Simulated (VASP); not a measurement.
# Te8Au3Cl4 (a cell with a defect) in VASP: single point with PBE

Aim: the single point of Te8Au3Cl4 (a cell with a defect) with PBE.

All numbers are computed with VASP 6.6.1; they aren't measurements. Logs are shortened: lines on timing, memory, paths and dates and some standing lists are left out, and cuts for length are marked.

### Step 1. The cell of the first run

The cell holds a defect, 15 atoms: a = 8.121 Å, b = 6.328 Å, c = 8.861 Å, α = 90.00°, β = 90.00°, γ = 71.29°.

### Step 2. Single point, PBE

Input file INCAR:

```
SYSTEM = Te8Au3Cl4
PREC = Accurate ; ENCUT = 400
EDIFF = 1E-6 ; ISMEAR = 1
SIGMA = 0.15 ; LREAL = .False.
LASPH = .True. ; NELM = 120
ALGO = Normal ; ISIF = 2
LWAVE = .False. ; LCHARG = .False.
GGA = PE ; NBANDS = 68
GGA_COMPAT = .False.
```

Input file KPOINTS:

```
Automatic mesh
0
Gamma
  2 3 2
  0 0 0
```

Input file POSCAR:

```
Te8Au3Cl4
1.0
    8.1207280000      0.0000000000      0.0000000000
    2.0301820000     -5.9930770000      0.0000000000
    0.0000000000      0.0000000000     -8.8610880000
Te Au Cl
8 3 4
Direct
    0.3022822633      0.7795389580      0.9511952708
    0.1603834323      0.2081822076      0.4225869329
    0.1611189128      0.2081523398      0.0800238075
    0.3019350192      0.7793709308      0.5510307538
    0.8027726918      0.7811301273      0.9498543520
    0.7059279372      0.2130287997      0.4221016652
    0.7079600021      0.2125205466      0.0825251933
    0.8030124834      0.7802596229      0.5529336804
    0.0415744315      0.8283869872      0.7513313264
    0.5352016728      0.8494020684      0.7512805425
    0.4395050681      0.1841987013      0.2514599787
    0.4751322912      0.3409565737      0.7451793730
    0.0614600663      0.6614365208      0.2488570252
    0.9494614196      0.3352162837      0.7502452295
    0.5883710345      0.6606879905      0.2512236646
```

Potentials or basis: VASP PAW PBE potentials, release 64 (Te, Au, Cl).

The run is started by

```sh
$ cat potpaw_PBE.64/Te/POTCAR potpaw_PBE.64/Au/POTCAR potpaw_PBE.64/Cl/POTCAR > POTCAR
$ mpirun -np 1 vasp_std > vasp.out
```

OUTCAR:

```text
SYSTEM = Te8Au3Cl4
   PREC = Accurate
   ENCUT = 400
   EDIFF = 1E-6
   ISMEAR = 1
   LREAL = .False.
   LASPH = .True.
   NELM = 120
   ISIF = 2
   GGA = PE

 ion  position               nearest neighbor table
   1  0.302  0.780  0.951-   9 2.70  10 2.73   3 2.82   4 3.55
   2  0.160  0.208  0.423-  11 2.69   4 2.82   3 3.04  13 3.12   6 3.68
   3  0.161  0.208  0.080-  11 2.69   1 2.82   2 3.04  13 3.10   7 3.67
   4  0.302  0.779  0.551-   9 2.70  10 2.73   2 2.82   1 3.55
   5  0.803  0.781  0.950-   9 2.70  10 2.72   7 2.84   8 3.52
   6  0.706  0.213  0.422-  11 2.69   8 2.84   7 3.01  15 3.08   2 3.68
   7  0.708  0.213  0.083-  11 2.70   5 2.84   6 3.01  15 3.07   3 3.67
   8  0.803  0.780  0.553-   9 2.70  10 2.72   6 2.84   5 3.52
   9  0.042  0.828  0.751-   1 2.70   4 2.70   8 2.70   5 2.70  14 3.05
  10  0.535  0.849  0.751-   8 2.72   5 2.72   1 2.73   4 2.73  12 2.99
  11  0.440  0.184  0.251-   3 2.69   2 2.69   6 2.69   7 2.70
  12  0.475  0.341  0.745-  10 2.99
  13  0.061  0.661  0.249-   3 3.10   2 3.12
  14  0.949  0.335  0.750-   9 3.05
  15  0.588  0.661  0.251-   7 3.07   6 3.08

  LATTYP: Found a simple monoclinic cell.
 ALAT       =     6.3276070422
 B/A-ratio  =     1.4003853180
 C/A-ratio  =     1.2833805807
 COS(beta)  =    -0.3208451452

  Lattice vectors:

 A1 = (   2.0301820000,  -5.9930770000,   0.0000000000)
 A2 = (   0.0000000000,   0.0000000000,   8.8610880000)
 A3 = (  -8.1207280000,   0.0000000000,   0.0000000000)

Analysis of symmetry for initial positions (statically):
=====================================================================
 Subroutine PRICEL returns:
 Original cell was already a primitive cell.

 Routine SETGRP: Setting up the symmetry group for a
 simple monoclinic supercell.

 Subroutine GETGRP returns: Found  1 space group operations
 (whereof  1 operations were pure point group operations)
 out of a pool of  4 trial point group operations.

The static configuration has the point symmetry C_1 .

Analysis of symmetry for dynamics (positions and initial velocities):
=====================================================================
 Subroutine PRICEL returns:
 Original cell was already a primitive cell.

 Routine SETGRP: Setting up the symmetry group for a
 simple monoclinic supercell.

 Subroutine GETGRP returns: Found  1 space group operations
 (whereof  1 operations were pure point group operations)
 out of a pool of  4 trial point group operations.

The dynamic configuration has the point symmetry C_1 .

 Subroutine INISYM returns: Found  1 space group operations
 (whereof  1 operations are pure point group operations),
 and found     1 'primitive' translations

----------------------------------------------------------------------------------------

                                     Primitive cell

  volume of cell :     431.2527

  direct lattice vectors                    reciprocal lattice vectors
     8.120728000  0.000000000  0.000000000     0.123141669  0.041714799  0.000000000
     2.030182000 -5.993077000  0.000000000     0.000000000 -0.166859194  0.000000000
     0.000000000  0.000000000 -8.861088000     0.000000000  0.000000000 -0.112852959

  length of vectors
     8.120728000  6.327607042  8.861088000     0.130015365  0.166859194  0.112852959

  position of ions in fractional coordinates (direct lattice)
     0.302282263  0.779538958  0.951195271
     0.160383432  0.208182208  0.422586933
     0.161118913  0.208152340  0.080023807
     0.301935019  0.779370931  0.551030754
     0.802772692  0.781130127  0.949854352
     0.705927937  0.213028800  0.422101665
     0.707960002  0.212520547  0.082525193
     0.803012483  0.780259623  0.552933680
     0.041574432  0.828386987  0.751331326
     0.535201673  0.849402068  0.751280542
     0.439505068  0.184198701  0.251459979
     0.475132291  0.340956574  0.745179373
     0.061460066  0.661436521  0.248857025
     0.949461420  0.335216284  0.750245230
     0.588371034  0.660687991  0.251223665

  ion indices of the primitive-cell ions
   primitive index   ion index
                 1           1
                 2           2
                 3           3
                 4           4
                 5           5
                 6           6
                 7           7
                 8           8
                 9           9
                10          10
                11          11
                12          12
                13          13
                14          14
                15          15

----------------------------------------------------------------------------------------

 KPOINTS: Automatic mesh

Automatic generation of k-mesh.
 Grid dimensions read from file:
 generate k-points for:    2    3    2

 Generating k-lattice:

  Cartesian coordinates                     Fractional coordinates (reciprocal lattice)
     0.061570835  0.020857399  0.000000000     0.500000000  0.000000000  0.000000000
     0.000000000 -0.055619731  0.000000000     0.000000000  0.333333333  0.000000000
     0.000000000  0.000000000 -0.056426479     0.000000000  0.000000000  0.500000000

  Length of vectors
     0.065007682  0.055619731  0.056426479

  Shift w.r.t. Gamma in fractional coordinates (k-lattice)
     0.000000000  0.000000000  0.000000000

 Subroutine IBZKPT returns following result:
 ===========================================

 Found      8 irreducible k-points:

 Following reciprocal coordinates:
            Coordinates               Weight
  0.000000  0.000000  0.000000      1.000000
  0.500000  0.000000  0.000000      1.000000
  0.000000  0.333333  0.000000      2.000000
  0.500000  0.333333  0.000000      2.000000
  0.000000  0.000000  0.500000      1.000000
  0.500000  0.000000  0.500000      1.000000
  0.000000  0.333333  0.500000      2.000000
  0.500000  0.333333  0.500000      2.000000
   k-points           NKPTS =      8   k-points in BZ     NKDIM =      8   number of bands    NBANDS=     68
   number of dos      NEDOS =    301   number of ions     NIONS =     15
   total plane-waves  NPLWV = 136080
   dimension x,y,z NGX =    54 NGY =   42 NGZ =   60
   dimension x,y,z NGXF=   108 NGYF=   84 NGZF=  120
   ions per type =               8   3   4
   NGX,Y,Z   is equivalent  to a cutoff of  11.05, 11.03, 11.26 a.u.
   NGXF,Y,Z  is equivalent  to a cutoff of  22.11, 22.07, 22.51 a.u.
 SYSTEM =  Te8Au3Cl4
   PREC   = accura    normal or accurate (medium, high low for compatibility)
   ISTART =      0    job   : 0-new  1-cont  2-samecut
   ICHARG =      2    charge: 1-file 2-atom 10-const
   ISPIN  =      1    spin polarized calculation?
   LNONCOLLINEAR =      F non collinear calculations
   LSORBIT =      F    spin-orbit coupling
   LASPH  =      T    aspherical Exc in radial PAW
   ENCUT  =  400.0 eV  29.40 Ry    5.42 a.u.  13.24 10.32 14.45*2*pi/ulx,y,z
   NELM   =    120;   NELMIN=  2; NELMDL= -5     # of ELM steps
   EDIFF  = 0.1E-05   stopping-criterion for ELM
   LREAL  =      F    real-space projection
   EDIFFG = 0.1E-04   stopping-criterion for IOM
   NSW    =      0    number of steps for IOM
   IBRION =     -1    ionic relax: 0-MD 1-quasi-New 2-CG
   NFREE  =      0    steps in history (QN), initial steepest desc. (CG)
   ISIF   =      2    stress and relaxation
   ISYM   =      2    0-nonsym 1-usesym 2-fastsym
   POTIM  = 0.5000    time-step for ionic-motion
   TEBEG  =    0.0;   TEEND  =   0.0 temperature during run
   PSTRESS=    0.0 pullay stress
   NELECT =     109.0000    total number of electrons
   NUPDOWN=      -1.0000    fix difference up-down
   EMIN   =  10.00;   EMAX   =-10.00  energy-range for DOS
   EFERMI =   0.00;   METHOD = LEGACY
   ISMEAR =     1;   SIGMA  =   0.15  broadening in eV -4-tet -1-fermi 0-gaus
   EFERMI_NEDOS =   21; number of points for ismear=-14 and -15
   IALGO  =     38    algorithm
   IMIX   =      4    mixing-type and parameters
     AMIX     =   0.40;   BMIX     =  1.00
     AMIX_MAG =   1.60;   BMIX_MAG =  1.00
  volume/ion in A,a.u.               =      28.75       194.02
  Fermi-wavevector in a.u.,A,eV,Ry     =   1.035078  1.956014 14.577095  1.071386
  Thomas-Fermi vector in A             =   2.169404
   LORBIT       =      0    0 simple, 1 ext, 2 COOP (PROOUT), +10 PAW based schemes
   GGA     = PE    functional components
   LHFCALC =     F    Hartree Fock is set to
   AEXX    =    0.0000 exact exchange contribution
   IVDW    =     0    specifies the selected vdW correction
   LEPSILON=     F    determine dielectric tensor
   LRPA    =     F    only Hartree local field effects (RPA)
 non-spin polarized calculation
 Methfessel and Paxton  Order N= 1 SIGMA  =   0.15
  energy-cutoff  :      400.00
  volume of cell :      431.25
 maximum number of plane-waves:      7856
 NGX is ok and might be reduce to    54
   NGX = 27   NGY = 21   NGZ = 29

 number of electron     109.0000008 magnetization

 Free energy of the ion-electron system (eV)
  ---------------------------------------------------
  ext. energy  EPLUGINS =         0.00000000
  ---------------------------------------------------
  free energy    TOTEN  =       -45.18163768 eV

  energy without entropy =      -45.19254396  energy(sigma->0) =      -45.18527311

 E-fermi :   4.8016     XC(G=0):  -9.2621

 val. band max:        4.5843096808   @ k =   0.0000   0.3333   0.0000
 cond. band min:       4.9390000773   @ k =   0.0000   0.0000   0.0000
 fundamental gap:      0.3546903965
 Fermi energy:         4.8016134823

 k-point     1 :       0.0000    0.0000    0.0000
  band No.  band energies     occupation
      1      -9.6026      2.00000
      2      -9.3159      2.00000
      3      -9.2117      2.00000
      4      -9.0868      2.00000
      5      -7.7781      2.00000
      6      -7.4401      2.00000
[... 541 lines left out ...]
     65       8.5368      0.00000
     66       8.9414      0.00000
 [bands above 66 left out]

------------------------ aborting loop because EDIFF is reached ----------------------------------------

  FORCE on cell =-STRESS in cart. coord.  units (eV):
  Direction    XX          YY          ZZ          XY          YZ          ZX
  --------------------------------------------------------------------------------------
  -------------------------------------------------------------------------------------
  Total        3.1300491      3.6691065     -3.3981112     -0.3286190     -0.0747210     -0.0654968
  in kB       11.6286651     13.6313551    -12.6245614     -1.2208753     -0.2776013     -0.2433318
  external PRESSURE =       4.2118196 kB  Pullay stress =       0.0000000 kB

 VOLUME and BASIS-vectors are now :
 -----------------------------------------------------------------------------
  energy-cutoff  :      400.00
  volume of cell :      431.25
      direct lattice vectors                 reciprocal lattice vectors
     8.120728000  0.000000000  0.000000000     0.123141669  0.041714799  0.000000000
     2.030182000 -5.993077000  0.000000000     0.000000000 -0.166859194  0.000000000
     0.000000000  0.000000000 -8.861088000     0.000000000  0.000000000 -0.112852959

 POSITION                                       TOTAL-FORCE (eV/Angst)
 -----------------------------------------------------------------------------------
      4.03736     -4.67184     -8.42862        -0.006177      0.009592     -0.018544
      1.72508     -1.24765     -3.74458         0.000353     -0.009138     -0.015273
      1.73099     -1.24747     -0.70910         0.004156     -0.009079      0.014557
      4.03420     -4.67083     -4.88273        -0.001191      0.015168      0.016342
      8.10494     -4.68137     -8.41674        -0.003632      0.031999     -0.008309
      6.16514     -1.27670     -3.74028        -0.005729     -0.029960     -0.000107
      6.18061     -1.27365     -0.73126         0.004657     -0.027567     -0.003770
      8.10512     -4.67616     -4.89959        -0.003069      0.035595      0.003972
      2.01939     -4.96459     -6.65761         0.003516     -0.019627     -0.002143
      6.07067     -5.09053     -6.65716         0.011379     -0.014333      0.000147
      3.94306     -1.10392     -2.22821        -0.003093      0.010474     -0.002773
      4.55062     -2.04338     -6.60310         0.014777     -0.005700      0.006266
      1.84194     -3.96404     -2.20514        -0.011523      0.010611      0.002947
      8.39087     -2.00898     -6.64799        -0.003588     -0.014209      0.005319
      6.11932     -3.95955     -2.22611        -0.000837      0.016174      0.001370
 -----------------------------------------------------------------------------------
    total drift:                                0.000778     -0.000863      0.000731

  FREE ENERGIE OF THE ION-ELECTRON SYSTEM (eV)
  ---------------------------------------------------
  free  energy   TOTEN  =       -45.1816376829 eV

  energy  without entropy=      -45.1925439582  energy(sigma->0) =      -45.18527311
```

Wall time 3.5 min (1 thread of Intel Xeon (Emerald Rapids), shared host); peak memory 0.4 GiB.

What came out:

```
Free energy            : -45.1816 eV
Pressure               : 0.4 GPa
Largest force          : 0.036 eV/Å
Band gap on the k mesh : zero (an odd number of electrons rules out a gap without spin polarisation)
```

Forces in eV/Å, atoms in the order of the input:
```
Te  -0.006  0.010 -0.019
Te   0.000 -0.009 -0.015
Te   0.004 -0.009  0.015
Te  -0.001  0.015  0.016
Te  -0.004  0.032 -0.008
Te  -0.006 -0.030  0.000
Te   0.005 -0.028 -0.004
Te  -0.003  0.036  0.004
Au   0.004 -0.020 -0.002
Au   0.011 -0.014  0.000
Au  -0.003  0.010 -0.003
Cl   0.015 -0.006  0.006
Cl  -0.012  0.011  0.003
Cl  -0.004 -0.014  0.005
Cl  -0.001  0.016  0.001
```

Caveat: the k points lie up to 0.41 Å⁻¹ apart, too coarse for converged energies and pressures of a metal; spin-orbit coupling is left out, which moves the levels of the heavy elements; an odd number of electrons without spin polarisation forces a metal; a magnetic or distorted state may lie lower.

The gap in the log of VASP goes by the Fermi energy; the results here count the filled bands.